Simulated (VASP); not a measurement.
HfZr4C3: single point with PBE

The system is HfZr4C3.

```
CELL_PARAMETERS angstrom
3.41677 1.97267 2.98802
-3.41677 1.97267 2.98802
0.00000 -3.94534 2.98802
ATOMIC_POSITIONS crystal
Zr 0.50000 0.50000 0.00000
Zr 0.00000 0.50000 0.50000
Zr 0.50000 0.00000 0.50000
Zr 0.50000 0.50000 0.50000
Hf 0.00000 0.00000 0.00000
C 0.00000 0.00000 0.50000
C 0.50000 0.00000 0.00000
C 0.00000 0.50000 0.00000
```

The cell was generated, and may not be a known phase.

```
Program                : VASP 6.6.1
Task                   : single point
Functional             : PBE
Potentials or basis    : VASP PAW PBE potentials, release 64 (Zr_sv, Hf_pv, C)
Cutoff                 : 600 eV
k mesh                 : 3 × 3 × 3
Occupations            : gaussian, width 0.2 eV
Spin                   : no spin polarisation
Dipole correction      : no
Further INCAR settings : ALGO = Normal; EDIFF = 1e-06; NBANDS = 45
```

- Pressure: 0.4 GPa
- Band gap on the k mesh: zero (bands 35 and 36 overlap by 0.08 eV)

Levels at points of the mesh, in eV from the Fermi level:
```tsv
k point	band 31	band 32	band 33	band 34	band 35	band 36	band 37	band 38	band 39	band 40
(0.00, 0.00, 0.00)	-2.08	-0.43	-0.43	-0.20	-0.17	0.03	0.40	0.40	0.43	0.43
```

Run time: 75 s on 1 thread of Intel(R) Xeon(R) Processor (Emerald Rapids) (shared host), peak memory 0.26 GiB.

Caveat: the k points lie up to 0.42 Å⁻¹ apart; spin-orbit coupling is left out, which moves the levels of the heavy elements.
